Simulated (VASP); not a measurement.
# SiSn4 (Cmmm) in VASP: a series of runs

SiSn4 is run at these levels: PBE; tasks: single point.

Everything below comes from runs of VASP 6.6.1. Logs are shortened: lines on timing, memory, paths and dates and some standing lists are left out, and cuts for length are marked.

### 1 The cell of the first run

Symmetry: Cmmm, No. 65, orthorhombic system. The conventional cell has a = 7.699 Å, b = 9.233 Å, c = 3.508 Å, α = 90.00°, β = 90.00°, γ = 90.00°. Si (site symmetry mmm) has 6 Sn at 2.15 to 2.42 Å within 2.8 Å. Sn (site symmetry m2m) has 1 Si at 2.15 Å within 2.8 Å. Sn (site symmetry 2mm) has 2 Si at 2.42 Å and 11 Sn at 3.24 to 3.73 Å within 3.8 Å.

The cell was generated, and may not be a known phase.

### 2 Single point, PBE

INCAR reads:

```
PREC = Accurate
ENCUT = 520
EDIFF = 1E-7
ISMEAR = 0
SIGMA = 0.1
LREAL = False
LASPH = True
NELM = 60
ALGO = Fast
ISIF = 2
LWAVE = False
LCHARG = False
GGA = PE
NBANDS = 38
```

KPOINTS reads:

```
Automatic mesh
0
Gamma
  4 4 6
```

POSCAR reads:

```
SiSn4
1.0
    3.8494165000     -4.6163895800      0.0000000000
    3.8494165000      4.6163895800      0.0000000000
    0.0000000000      0.0000000000      3.5077117000
Si Sn
1 4
Direct
    0.5000000000      0.5000000000      0.5000000000
    0.7327440800      0.2672559200      0.5000000000
    0.2835574700      0.2835574700      0.0000000000
    0.7164425300      0.7164425300      0.0000000000
    0.2672559200      0.7327440800      0.5000000000
```

Potentials or basis: VASP PAW PBE potentials, release 64 (Si, Sn_d).

Command:

```console
> cat potpaw_PBE.64/Si/POTCAR potpaw_PBE.64/Sn_d/POTCAR > POTCAR
> mpirun -np 1 vasp_std > vasp.out
```

OUTCAR:

```text
PREC = Accurate
   ENCUT = 520
   EDIFF = 1E-7
   ISMEAR = 0
   LREAL = False
   LASPH = True
   NELM = 60
   ISIF = 2
   GGA = PE

 ion  position               nearest neighbor table
   1  0.500  0.500  0.500-   2 2.15   5 2.15   4 2.42   3 2.42   3 2.42   4 2.42
   2  0.733  0.267  0.500-   1 2.15   3 3.24   4 3.24   3 3.24   4 3.24   3 3.73   3 3.73   4 3.73
                             4 3.73
   3  0.284  0.284  0.000-   1 2.42   1 2.42   5 3.24   2 3.24   2 3.24   5 3.24   4 3.33   5 3.73
                             5 3.73   2 3.73   2 3.73
   4  0.716  0.716  0.000-   1 2.42   1 2.42   5 3.24   2 3.24   2 3.24   5 3.24   3 3.33   2 3.73
                             5 3.73   5 3.73   2 3.73
   5  0.267  0.733  0.500-   1 2.15   3 3.24   4 3.24   3 3.24   4 3.24   3 3.73   3 3.73   4 3.73
                             4 3.73

  LATTYP: Found a base centered orthorhombic cell.
 ALAT       =     7.6988330000
 B/A-ratio  =     1.1992439841
 C/A-ratio  =     0.4556160265

  Lattice vectors:

 A1 = (   3.8494165000,  -4.6163895800,   0.0000000000)
 A2 = (   3.8494165000,   4.6163895800,   0.0000000000)
 A3 = (   0.0000000000,   0.0000000000,   3.5077117000)

Analysis of symmetry for initial positions (statically):
=====================================================================
 Subroutine PRICEL returns:
 Original cell was already a primitive cell.

 Routine SETGRP: Setting up the symmetry group for a
 base centered orthorhombic supercell.

 Subroutine GETGRP returns: Found  8 space group operations
 (whereof  8 operations were pure point group operations)
 out of a pool of  8 trial point group operations.

The static configuration has the point symmetry D_2h.

Analysis of symmetry for dynamics (positions and initial velocities):
=====================================================================
 Subroutine PRICEL returns:
 Original cell was already a primitive cell.

 Routine SETGRP: Setting up the symmetry group for a
 base centered orthorhombic supercell.

 Subroutine GETGRP returns: Found  8 space group operations
 (whereof  8 operations were pure point group operations)
 out of a pool of  8 trial point group operations.

The dynamic configuration has the point symmetry D_2h.

 Subroutine INISYM returns: Found  8 space group operations
 (whereof  8 operations are pure point group operations),
 and found     1 'primitive' translations

----------------------------------------------------------------------------------------

                                     Primitive cell

  volume of cell :     124.6669

  direct lattice vectors                    reciprocal lattice vectors
     3.849416500 -4.616389580  0.000000000     0.129889816 -0.108309750  0.000000000
     3.849416500  4.616389580  0.000000000     0.129889816  0.108309750  0.000000000
     0.000000000  0.000000000  3.507711700     0.000000000  0.000000000  0.285086143

  length of vectors
     6.010745390  6.010745390  3.507711700     0.169122341  0.169122341  0.285086143

  position of ions in fractional coordinates (direct lattice)
     0.500000000  0.500000000  0.500000000
     0.732744080  0.267255920  0.500000000
     0.283557470  0.283557470  0.000000000
     0.716442530  0.716442530  0.000000000
     0.267255920  0.732744080  0.500000000

  ion indices of the primitive-cell ions
   primitive index   ion index
                 1           1
                 2           2
                 3           3
                 4           4
                 5           5

----------------------------------------------------------------------------------------

 KPOINTS: Automatic mesh

Automatic generation of k-mesh.
 Grid dimensions read from file:
 generate k-points for:    4    4    6

 Generating k-lattice:

  Cartesian coordinates                     Fractional coordinates (reciprocal lattice)
     0.032472454 -0.027077437  0.000000000     0.250000000  0.000000000  0.000000000
     0.032472454  0.027077437  0.000000000     0.000000000  0.250000000  0.000000000
     0.000000000  0.000000000  0.047514357     0.000000000  0.000000000  0.166666667

  Length of vectors
     0.042280585  0.042280585  0.047514357

  Shift w.r.t. Gamma in fractional coordinates (k-lattice)
     0.000000000  0.000000000  0.000000000

 Subroutine IBZKPT returns following result:
 ===========================================

 Found     28 irreducible k-points:

 Following reciprocal coordinates:
            Coordinates               Weight
  0.000000  0.000000  0.000000      1.000000
  0.250000  0.000000  0.000000      4.000000
  0.500000  0.000000  0.000000      2.000000
  0.250000  0.250000  0.000000      2.000000
  0.500000  0.250000  0.000000      4.000000
 -0.250000  0.250000  0.000000      2.000000
[... 16 lines left out ...]
  0.250000  0.000000  0.500000      4.000000
  0.500000  0.000000  0.500000      2.000000
 [... further k-points ...]
   k-points           NKPTS =     28   k-points in BZ     NKDIM =     28   number of bands    NBANDS=     38
   number of dos      NEDOS =    301   number of ions     NIONS =      5
   total plane-waves  NPLWV =  64512
   dimension x,y,z NGX =    48 NGY =   48 NGZ =   28
   dimension x,y,z NGXF=    96 NGYF=   96 NGZF=   56
   ions per type =               1   4
   NGX,Y,Z   is equivalent  to a cutoff of  13.28, 13.28, 13.27 a.u.
   NGXF,Y,Z  is equivalent  to a cutoff of  26.55, 26.55, 26.54 a.u.
 SYSTEM =  unknown system
   PREC   = accura    normal or accurate (medium, high low for compatibility)
   ISTART =      0    job   : 0-new  1-cont  2-samecut
   ICHARG =      2    charge: 1-file 2-atom 10-const
   ISPIN  =      1    spin polarized calculation?
   LNONCOLLINEAR =      F non collinear calculations
   LSORBIT =      F    spin-orbit coupling
   LASPH  =      T    aspherical Exc in radial PAW
   ENCUT  =  520.0 eV  38.22 Ry    6.18 a.u.  11.18 11.18  6.52*2*pi/ulx,y,z
   NELM   =     60;   NELMIN=  2; NELMDL= -5     # of ELM steps
   EDIFF  = 0.1E-06   stopping-criterion for ELM
   LREAL  =      F    real-space projection
   EDIFFG = 0.1E-05   stopping-criterion for IOM
   NSW    =      0    number of steps for IOM
   IBRION =     -1    ionic relax: 0-MD 1-quasi-New 2-CG
   NFREE  =      0    steps in history (QN), initial steepest desc. (CG)
   ISIF   =      2    stress and relaxation
   ISYM   =      2    0-nonsym 1-usesym 2-fastsym
   POTIM  = 0.5000    time-step for ionic-motion
   TEBEG  =    0.0;   TEEND  =   0.0 temperature during run
   PSTRESS=    0.0 pullay stress
   NELECT =      60.0000    total number of electrons
   NUPDOWN=      -1.0000    fix difference up-down
   EMIN   =  10.00;   EMAX   =-10.00  energy-range for DOS
   EFERMI =   0.00;   METHOD = LEGACY
   ISMEAR =     0;   SIGMA  =   0.10  broadening in eV -4-tet -1-fermi 0-gaus
   EFERMI_NEDOS =   21; number of points for ismear=-14 and -15
   IALGO  =     68    algorithm
   IMIX   =      4    mixing-type and parameters
     AMIX     =   0.40;   BMIX     =  1.00
     AMIX_MAG =   1.60;   BMIX_MAG =  1.00
  volume/ion in A,a.u.               =      24.93       168.26
  Fermi-wavevector in a.u.,A,eV,Ry     =   1.282945  2.424415 22.394494  1.645949
  Thomas-Fermi vector in A             =   2.415227
   LORBIT       =      0    0 simple, 1 ext, 2 COOP (PROOUT), +10 PAW based schemes
   GGA     = PE    functional components
   LHFCALC =     F    Hartree Fock is set to
   AEXX    =    0.0000 exact exchange contribution
   IVDW    =     0    specifies the selected vdW correction
   LEPSILON=     F    determine dielectric tensor
   LRPA    =     F    only Hartree local field effects (RPA)
 non-spin polarized calculation
 RMM-DIIS sequential band-by-band and
 Gauss-broadening in eV      SIGMA  =   0.10
  energy-cutoff  :      520.00
  volume of cell :      124.67
 maximum number of plane-waves:      3396
 NGX is ok and might be reduce to    48

 number of electron      60.0000015 magnetization

 Free energy of the ion-electron system (eV)
  ---------------------------------------------------
  ext. energy  EPLUGINS =         0.00000000
  ---------------------------------------------------
  free energy    TOTEN  =       -14.48741106 eV

  energy without entropy =      -14.47151995  energy(sigma->0) =      -14.47946551

 E-fermi :   8.1866     XC(G=0): -10.1378

 val. band max:        8.1596496296   @ k =   0.2500   0.2500   0.1667
 cond. band min:       8.1982479084   @ k =   0.2500   0.2500   0.1667
 fundamental gap:      0.0385982788
 Fermi energy:         8.1866119090

 k-point     1 :       0.0000    0.0000    0.0000
  band No.  band energies     occupation
      1     -13.8514      2.00000
      2     -13.7568      2.00000
      3     -13.7310      2.00000
      4     -13.6737      2.00000
      5     -13.6533      2.00000
      6     -13.6328      2.00000
[... 30 lines left out ...]
     37      13.3274      0.00000
     38      13.9243      0.00000

 k-point     2 :       0.2500    0.0000    0.0000
  band No.  band energies     occupation
      1     -13.8464      2.00000
      2     -13.7580      2.00000
      3     -13.7263      2.00000
      4     -13.6692      2.00000
      5     -13.6532      2.00000
      6     -13.6322      2.00000
[... 30 lines left out ...]
     37      13.5382      0.00000
     38      13.6000      0.00000

 k-point     3 :       0.5000    0.0000    0.0000
  band No.  band energies     occupation
      1     -13.8410      2.00000
      2     -13.7596      2.00000
      3     -13.7215      2.00000
      4     -13.6643      2.00000
      5     -13.6530      2.00000
      6     -13.6339      2.00000
[... 30 lines left out ...]
     37      13.4468      0.00000
[... 781 lines left out ...]
 k-point    23 :       0.2500    0.0000    0.5000
  band No.  band energies     occupation
      1     -13.8980      2.00000
      2     -13.7374      2.00000
      3     -13.7054      2.00000
      4     -13.6777      2.00000
      5     -13.6592      2.00000
      6     -13.6402      2.00000
[... 30 lines left out ...]
     37      12.9183      0.00000
     38      14.5917      0.00000

 k-point    24 :       0.5000    0.0000    0.5000
  band No.  band energies     occupation
      1     -13.9014      2.00000
      2     -13.7429      2.00000
      3     -13.7090      2.00000
      4     -13.6870      2.00000
      5     -13.6697      2.00000
      6     -13.6417      2.00000
[... 30 lines left out ...]
     37      12.2154      0.00000
     38      13.3359      0.00000

 [... further k-points ...]

------------------------ aborting loop because EDIFF is reached ----------------------------------------

  FORCE on cell =-STRESS in cart. coord.  units (eV):
  Direction    XX          YY          ZZ          XY          YZ          ZX
  --------------------------------------------------------------------------------------
  -------------------------------------------------------------------------------------
  Total       13.6032340     33.5964677     16.8625697      0.0000000      0.0000000      0.0000000
  in kB      174.8241832    431.7704920    216.7120684      0.0000000      0.0000000      0.0000000
  external PRESSURE =     274.4355812 kB  Pullay stress =       0.0000000 kB

 VOLUME and BASIS-vectors are now :
 -----------------------------------------------------------------------------
  energy-cutoff  :      520.00
  volume of cell :      124.67
      direct lattice vectors                 reciprocal lattice vectors
     3.849416500 -4.616389580  0.000000000     0.129889816 -0.108309750  0.000000000
     3.849416500  4.616389580  0.000000000     0.129889816  0.108309750  0.000000000
     0.000000000  0.000000000  3.507711700     0.000000000  0.000000000  0.285086143

 POSITION                                       TOTAL-FORCE (eV/Angst)
 -----------------------------------------------------------------------------------
      3.84942      0.00000      1.75386        -0.000000      0.000000      0.000000
      3.84942     -2.14887      1.75386         0.000000     -8.275787      0.000000
      2.18306      0.00000      0.00000        -4.626809      0.000000      0.000000
      5.51577      0.00000      0.00000         4.626809      0.000000     -0.000000
      3.84942      2.14887      1.75386         0.000000      8.275787      0.000000
 -----------------------------------------------------------------------------------
    total drift:                                0.000000      0.000000     -0.000000

  FREE ENERGIE OF THE ION-ELECTRON SYSTEM (eV)
  ---------------------------------------------------
  free  energy   TOTEN  =       -14.4874110593 eV

  energy  without entropy=      -14.4715199545  energy(sigma->0) =      -14.47946551
```

Wall time 2.2 min (1 thread of AMD EPYC 9755, shared host); peak memory 0.26 GiB.

What came out:

```
Free energy            : -14.4874 eV
Pressure               : 27.4 GPa
Largest force          : 8.276 eV/Å
Band gap on the k mesh : zero (bands 30 and 31 overlap by 2.28 eV)
```

Forces on the atoms (eV/Å):
```
Si   0.000  0.000  0.000
Sn   0.000 -8.276  0.000
Sn  -4.627  0.000  0.000
Sn   4.627  0.000  0.000
Sn   0.000  8.276  0.000
```

Caveat: the stress differs along the axes, from 17 to 43 GPa; spin-orbit coupling is left out, which moves the levels of the heavy elements; forces of over 1 eV/Å act on the atoms, so gaps and moduli don't describe the material at rest.

### 3 Single point, PBE

This run uses another cell than the first one, of 27.06 Å³/atom.

INCAR reads:

```
SYSTEM = SiSn4
ALGO = Fast ; EDIFF = 1E-6
ENCUT = 520 ; GGA = PE
ISIF = 2 ; ISMEAR = 0
LASPH = .True. ; LCHARG = .False.
LREAL = .False. ; LWAVE = .False.
NBANDS = 38 ; NELM = 100
PREC = Accurate ; SIGMA = 0.1
```

KPOINTS reads:

```
k-points
0
Gamma
  4 4 6
  0 0 0
```

POSCAR reads:

```
SiSn4
1.0
    3.8419558532     -4.5698905169      0.0000000000
    3.8419558532      4.5698905169      0.0000000000
    0.0000000000      0.0000000000      3.8534778192
Si Sn
1 4
Direct
    0.5000000000      0.5000000000      0.5000000000
    0.7992612918      0.2007387082      0.5000000000
    0.2388110640      0.2388110640      0.0000000000
    0.7611889360      0.7611889360      0.0000000000
    0.2007387082      0.7992612918      0.5000000000
```

Potentials or basis: VASP PAW PBE potentials, release 64 (Si, Sn_d).

Command:

```console
> cat potpaw_PBE.64/Si/POTCAR potpaw_PBE.64/Sn_d/POTCAR > POTCAR
> mpirun -np 1 vasp_std > vasp.out
```

Run time: 1.8 min. Hardware: 1 thread of AMD EPYC 9755, shared host; peak memory 0.27 GiB.

The run converged. Its results:

```yaml
Free_energy: -19.7450 eV
Pressure: -0.1 GPa
Largest_force: 0.010 eV/Å
Band_gap_on_the_k_mesh: zero (bands 30 and 31 overlap by 3.15 eV)
```

Forces on the atoms (eV/Å):
```
Si   0.000  0.000  0.000
Sn   0.000 -0.010  0.000
Sn   0.005  0.000  0.000
Sn  -0.005  0.000  0.000
Sn   0.000  0.010  0.000
```

Stress tensor (GPa, compression positive):
```
-0.27  0.00  0.00
 0.00 -0.09  0.00
 0.00  0.00 -0.03
```

Levels at points of the mesh, in eV from the Fermi level:
```
           k point  band 26  band 27  band 28  band 29  band 30  band 31  band 32  band 33  band 34  band 35
(0.00, 0.00, 0.00)    -3.70    -3.20    -1.25    -1.13     0.23     2.39     2.62     3.17     3.40     3.46
(0.50, 0.00, 0.00)    -4.00    -0.78    -0.62     0.24     0.46     0.67     0.80     2.66     3.28     3.37
(0.50, 0.50, 0.00)    -1.36    -0.55    -0.47    -0.41    -0.03     0.97     1.58     1.87     2.07     2.24
(0.00, 0.00, 0.50)    -3.61    -3.57    -1.69    -1.32    -1.30    -1.23    -0.58     0.66     0.73     1.38
(0.50, 0.00, 0.50)    -3.77    -2.49    -2.00    -1.71    -1.61    -1.57    -0.55     1.24     2.75     3.10
(0.50, 0.50, 0.50)    -4.61    -4.59    -3.78    -0.52     0.68     1.38     1.83     2.25     2.43     2.89
```

Caveat: spin-orbit coupling is left out, which moves the levels of the heavy elements.

The gap in the log of VASP goes by the Fermi energy; the results here count the filled bands.